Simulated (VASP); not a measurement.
# Cr (P6_3/mmc) in VASP: further runs

Runs on Cr. Level: LDA. Tasks: single point.

Program: VASP 6.6.1. These are calculated values, not measurements. Logs are shortened: lines on timing, memory, paths and dates and some standing lists are left out, and cuts for length are marked.

## 1. The cell of the first run

Symmetry: P6_3/mmc, No. 194, hexagonal system. Conventional cell: a = 2.416 Å, b = 2.416 Å, c = 8.473 Å, α = 90.00°, β = 90.00°, γ = 120.00°. Cr (site symmetry -3m) has 12 Cr at 2.42 to 2.54 Å within 3.2 Å. Cr (site symmetry -6m2) has 12 Cr at 2.42 to 2.54 Å within 3.2 Å.

## 2. Single point, LDA (volume scaled by 0.96)

INCAR reads:

```
SYSTEM = Cr
PREC = Accurate
ENCUT = 520
EDIFF = 1E-6
ISMEAR = -1
SIGMA = 0.1
LREAL = .FALSE.
LASPH = .TRUE.
NELM = 60
ALGO = Normal
ISIF = 2
LWAVE = .FALSE.
LCHARG = .FALSE.
GGA = CA
NBANDS = 32
```

KPOINTS reads:

```
regular mesh
0
G
  17 17 4
  0 0 0
```

POSCAR reads:

```
Cr
1.0
    2.4158199181      0.0000000000      0.0000000000
   -1.2079099590      2.0921614200      0.0000000000
    0.0000000000      0.0000000000      8.4728472057
Cr
4
Direct
    1.0000000000      1.0000000000      1.0000000000
    0.0000000000      0.0000000000      0.5000000000
    0.3333333333      0.6666666667      0.2500000000
    0.6666666667      0.3333333333      0.7500000000
```

Potentials or basis: VASP PAW LDA potentials, release 64 (Cr_pv).

Command:

```bash
$ cat potpaw_LDA.64/Cr_pv/POTCAR > POTCAR
$ mpirun -np 1 vasp_std > vasp.out
```

OUTCAR:

```text
SYSTEM = Cr
   PREC = Accurate
   ENCUT = 520
   EDIFF = 1E-6
   ISMEAR = -1
   LREAL = .FALSE.
   LASPH = .TRUE.
   NELM = 60
   ISIF = 2
   GGA = CA

 ion  position               nearest neighbor table
   1  0.000  0.000  0.000-   3 2.54   4 2.54   3 2.54   4 2.54   4 2.54   3 2.54
   2  0.000  0.000  0.500-   3 2.54   4 2.54   3 2.54   4 2.54   4 2.54   3 2.54
   3  0.333  0.667  0.250-   1 2.54   2 2.54   1 2.54   2 2.54   1 2.54   2 2.54
   4  0.667  0.333  0.750-   1 2.54   2 2.54   1 2.54   2 2.54   1 2.54   2 2.54

  LATTYP: Found a hexagonal cell.
 ALAT       =     2.4158199181
 C/A-ratio  =     3.5072346007

  Lattice vectors:

 A1 = (   2.4158199181,   0.0000000000,   0.0000000000)
 A2 = (  -1.2079099590,   2.0921614200,   0.0000000000)
 A3 = (   0.0000000000,   0.0000000000,   8.4728472057)

Analysis of symmetry for initial positions (statically):
=====================================================================
 Subroutine PRICEL returns:
 Original cell was already a primitive cell.

 Routine SETGRP: Setting up the symmetry group for a
 hexagonal supercell.

 Subroutine GETGRP returns: Found 24 space group operations
 (whereof 12 operations were pure point group operations)
 out of a pool of 24 trial point group operations.

The static configuration has the point symmetry D_3d.
 The point group associated with its full space group is D_6h.

Analysis of symmetry for dynamics (positions and initial velocities):
=====================================================================
 Subroutine PRICEL returns:
 Original cell was already a primitive cell.

 Routine SETGRP: Setting up the symmetry group for a
 hexagonal supercell.

 Subroutine GETGRP returns: Found 24 space group operations
 (whereof 12 operations were pure point group operations)
 out of a pool of 24 trial point group operations.

The dynamic configuration has the point symmetry D_3d.
 The point group associated with its full space group is D_6h.

 Subroutine INISYM returns: Found 24 space group operations
 (whereof 12 operations are pure point group operations),
 and found     1 'primitive' translations

----------------------------------------------------------------------------------------

                                     Primitive cell

  volume of cell :      42.8242

  direct lattice vectors                    reciprocal lattice vectors
     2.415819918  0.000000000  0.000000000     0.413938139  0.238987296  0.000000000
    -1.207909959  2.092161420  0.000000000     0.000000000  0.477974591  0.000000000
     0.000000000  0.000000000  8.472847206     0.000000000  0.000000000  0.118024080

  length of vectors
     2.415819918  2.415819918  8.472847206     0.477974591  0.477974591  0.118024080

  position of ions in fractional coordinates (direct lattice)
     0.000000000  0.000000000  0.000000000
     0.000000000  0.000000000  0.500000000
     0.333333333  0.666666667  0.250000000
     0.666666667  0.333333333  0.750000000

  ion indices of the primitive-cell ions
   primitive index   ion index
                 1           1
                 2           2
                 3           3
                 4           4

----------------------------------------------------------------------------------------

 KPOINTS: regular mesh

Automatic generation of k-mesh.
 Grid dimensions read from file:
 generate k-points for:   17   17    4

 Generating k-lattice:

  Cartesian coordinates                     Fractional coordinates (reciprocal lattice)
     0.024349302  0.014058076  0.000000000     0.058823529 -0.000000000  0.000000000
     0.000000000  0.028116152  0.000000000     0.000000000  0.058823529  0.000000000
     0.000000000  0.000000000  0.029506020     0.000000000  0.000000000  0.250000000

  Length of vectors
     0.028116152  0.028116152  0.029506020

  Shift w.r.t. Gamma in fractional coordinates (k-lattice)
     0.000000000  0.000000000  0.000000000

 Subroutine IBZKPT returns following result:
 ===========================================

 Found     99 irreducible k-points:

 Following reciprocal coordinates:
            Coordinates               Weight
  0.000000  0.000000  0.000000      1.000000
  0.058824 -0.000000  0.000000      6.000000
  0.117647  0.000000  0.000000      6.000000
  0.176471 -0.000000  0.000000      6.000000
  0.235294  0.000000  0.000000      6.000000
  0.294118 -0.000000  0.000000      6.000000
[... 16 lines left out ...]
  0.411765  0.117647  0.000000     12.000000
  0.176471  0.176471  0.000000      6.000000
 [... further k-points ...]
   k-points           NKPTS =     99   k-points in BZ     NKDIM =     99   number of bands    NBANDS=     32
   number of dos      NEDOS =    301   number of ions     NIONS =      4
   total plane-waves  NPLWV =  20736
   dimension x,y,z NGX =    18 NGY =   18 NGZ =   64
   dimension x,y,z NGXF=    36 NGYF=   36 NGZF=  128
   ions per type =               4
   NGX,Y,Z   is equivalent  to a cutoff of  12.39, 12.39, 12.56 a.u.
   NGXF,Y,Z  is equivalent  to a cutoff of  24.77, 24.77, 25.11 a.u.
 SYSTEM =  Cr
   PREC   = accura    normal or accurate (medium, high low for compatibility)
   ISTART =      0    job   : 0-new  1-cont  2-samecut
   ICHARG =      2    charge: 1-file 2-atom 10-const
   ISPIN  =      1    spin polarized calculation?
   LNONCOLLINEAR =      F non collinear calculations
   LSORBIT =      F    spin-orbit coupling
   LASPH  =      T    aspherical Exc in radial PAW
   ENCUT  =  520.0 eV  38.22 Ry    6.18 a.u.   4.49  4.49 15.75*2*pi/ulx,y,z
   NELM   =     60;   NELMIN=  2; NELMDL= -5     # of ELM steps
   EDIFF  = 0.1E-05   stopping-criterion for ELM
   LREAL  =      F    real-space projection
   EDIFFG = 0.1E-04   stopping-criterion for IOM
   NSW    =      0    number of steps for IOM
   IBRION =     -1    ionic relax: 0-MD 1-quasi-New 2-CG
   NFREE  =      0    steps in history (QN), initial steepest desc. (CG)
   ISIF   =      2    stress and relaxation
   ISYM   =      2    0-nonsym 1-usesym 2-fastsym
   POTIM  = 0.5000    time-step for ionic-motion
   TEBEG  =    0.0;   TEEND  =   0.0 temperature during run
   PSTRESS=    0.0 pullay stress
   NELECT =      48.0000    total number of electrons
   NUPDOWN=      -1.0000    fix difference up-down
   EMIN   =  10.00;   EMAX   =-10.00  energy-range for DOS
   EFERMI =   0.00;   METHOD = LEGACY
   ISMEAR =    -1;   SIGMA  =   0.10  broadening in eV -4-tet -1-fermi 0-gaus
   EFERMI_NEDOS =   21; number of points for ismear=-14 and -15
   IALGO  =     38    algorithm
   IMIX   =      4    mixing-type and parameters
     AMIX     =   0.40;   BMIX     =  1.00
     AMIX_MAG =   1.60;   BMIX_MAG =  1.00
  volume/ion in A,a.u.               =      10.71        72.25
  Fermi-wavevector in a.u.,A,eV,Ry     =   1.700561  3.213594 39.346791  2.891908
  Thomas-Fermi vector in A             =   2.780673
   LORBIT       =      0    0 simple, 1 ext, 2 COOP (PROOUT), +10 PAW based schemes
   GGA     = CA    functional components
   LHFCALC =     F    Hartree Fock is set to
   AEXX    =    0.0000 exact exchange contribution
   IVDW    =     0    specifies the selected vdW correction
   LEPSILON=     F    determine dielectric tensor
   LRPA    =     F    only Hartree local field effects (RPA)
 non-spin polarized calculation
  energy-cutoff  :      520.00
  volume of cell :       42.82
 maximum number of plane-waves:      1184
 NGX is ok and might be reduce to    18
   NGX =  9   NGY =  9   NGZ = 31

 number of electron      48.0000052 magnetization

 Free energy of the ion-electron system (eV)
  ---------------------------------------------------
  ext. energy  EPLUGINS =         0.00000000
  ---------------------------------------------------
  free energy    TOTEN  =       -40.90905579 eV

  energy without entropy =      -40.71398435  energy(sigma->0) =      -40.81152007

 E-fermi :  11.7147     XC(G=0): -14.4319

 val. band max:       11.7136556065   @ k =   0.2941   0.0588   0.5000
 cond. band min:      11.7159373231   @ k =   0.0588   0.0588   0.2500
 fundamental gap:      0.0022817166
 Fermi energy:        11.7146681723

 k-point     1 :       0.0000    0.0000    0.0000
  band No.  band energies     occupation
      1     -31.2912      2.00000
      2     -30.7924      2.00000
      3     -30.7857      2.00000
      4     -30.2634      2.00000
      5     -30.1587      2.00000
      6     -30.1587      2.00000
[... 24 lines left out ...]
     31      13.4744      0.00000
     32      13.4744      0.00000

 k-point     2 :       0.0588   -0.0000    0.0000
  band No.  band energies     occupation
      1     -31.2774      2.00000
      2     -30.7901      2.00000
      3     -30.7836      2.00000
      4     -30.2654      2.00000
      5     -30.1977      2.00000
      6     -30.1695      2.00000
[... 24 lines left out ...]
     31      13.4897      0.00000
     32      13.5559      0.00000

 k-point     3 :       0.1176    0.0000    0.0000
  band No.  band energies     occupation
      1     -31.2370      2.00000
      2     -30.7865      2.00000
      3     -30.7810      2.00000
      4     -30.3080      2.00000
      5     -30.2731      2.00000
      6     -30.2526      2.00000
[... 24 lines left out ...]
     31      13.5008      0.00000
     32      13.6876      0.00000

 k-point     4 :       0.1765   -0.0000    0.0000
  band No.  band energies     occupation
      1     -31.1738      2.00000
      2     -30.7946      2.00000
      3     -30.7931      2.00000
      4     -30.4706      2.00000
      5     -30.4088      2.00000
      6     -30.3668      2.00000
[... 24 lines left out ...]
     31      13.4974      0.00000
     32      13.6426      0.00000

 k-point     5 :       0.2353    0.0000    0.0000
  band No.  band energies     occupation
      1     -31.0946      2.00000
      2     -30.8579      2.00000
      3     -30.8445      2.00000
      4     -30.6595      2.00000
      5     -30.6052      2.00000
      6     -30.4823      2.00000
[... 584 lines left out ...]
     31      14.5117      0.00000
     32      14.5327      0.00000

 k-point    22 :       0.3529    0.1176    0.0000
  band No.  band energies     occupation
      1     -31.2452      2.00000
      2     -31.2061      2.00000
      3     -31.1236      2.00000
      4     -31.0806      2.00000
      5     -30.7783      2.00000
      6     -30.5720      2.00000
[... 24 lines left out ...]
     31      14.5741      0.00000
     32      14.7855      0.00000

 k-point    23 :       0.4118    0.1176    0.0000
  band No.  band energies     occupation
      1     -31.3057      2.00000
      2     -31.2602      2.00000
      3     -31.1842      2.00000
      4     -31.1344      2.00000
      5     -30.7012      2.00000
      6     -30.6168      2.00000
[... 24 lines left out ...]
     31      14.4715      0.00000
     32      14.8049      0.00000

 k-point    24 :       0.1765    0.1765    0.0000
  band No.  band energies     occupation
      1     -30.9817      2.00000
      2     -30.9678      2.00000
      3     -30.9526      2.00000
      4     -30.8222      2.00000
      5     -30.8121      2.00000
      6     -30.5448      2.00000
[... 24 lines left out ...]
     31      14.0058      0.00000
     32      14.3012      0.00000

 [... further k-points ...]

------------------------ aborting loop because EDIFF is reached ----------------------------------------

  FORCE on cell =-STRESS in cart. coord.  units (eV):
  Direction    XX          YY          ZZ          XY          YZ          ZX
  --------------------------------------------------------------------------------------
  -------------------------------------------------------------------------------------
  Total        3.3933299      3.3933299      3.0533827      0.0000000      0.0000000      0.0000000
  in kB      126.9543372    126.9543372    114.2359245      0.0000000      0.0000000      0.0000000
  external PRESSURE =     122.7148663 kB  Pullay stress =       0.0000000 kB

 VOLUME and BASIS-vectors are now :
 -----------------------------------------------------------------------------
  energy-cutoff  :      520.00
  volume of cell :       42.82
      direct lattice vectors                 reciprocal lattice vectors
     2.415819918  0.000000000  0.000000000     0.413938139  0.238987296  0.000000000
    -1.207909959  2.092161420  0.000000000     0.000000000  0.477974591  0.000000000
     0.000000000  0.000000000  8.472847206     0.000000000  0.000000000  0.118024080

 POSITION                                       TOTAL-FORCE (eV/Angst)
 -----------------------------------------------------------------------------------
      0.00000      0.00000      0.00000        -0.000000      0.000000      0.000000
      0.00000      0.00000      4.23642        -0.000000      0.000000      0.000000
     -0.00000      1.39477      2.11821         0.000000      0.000000      0.000000
      1.20791      0.69739      6.35464        -0.000000      0.000000     -0.000000
 -----------------------------------------------------------------------------------
    total drift:                                0.000000     -0.000000      0.000000

  FREE ENERGIE OF THE ION-ELECTRON SYSTEM (eV)
  ---------------------------------------------------
  free  energy   TOTEN  =       -40.9090557901 eV

  energy  without entropy=      -40.7139843488  energy(sigma->0) =      -40.81152007
```

Wall time 52 s (1 thread of Intel Xeon 6975P-C (Granite Rapids), shared host); peak memory 0.21 GiB.

What came out:

* Free energy: -40.9091 eV
* Pressure: 12.3 GPa
* Band gap on the k mesh: zero (band 24 reaches 12.73 eV, above the bottom of band 25 at 11.30 eV)

Stress tensor (GPa, compression positive):
```
12.70  0.00  0.00
 0.00 12.70  0.00
 0.00  0.00 11.42
```

Caveat: the run has no spin polarisation.

(Part 1 of 2 ends here.)
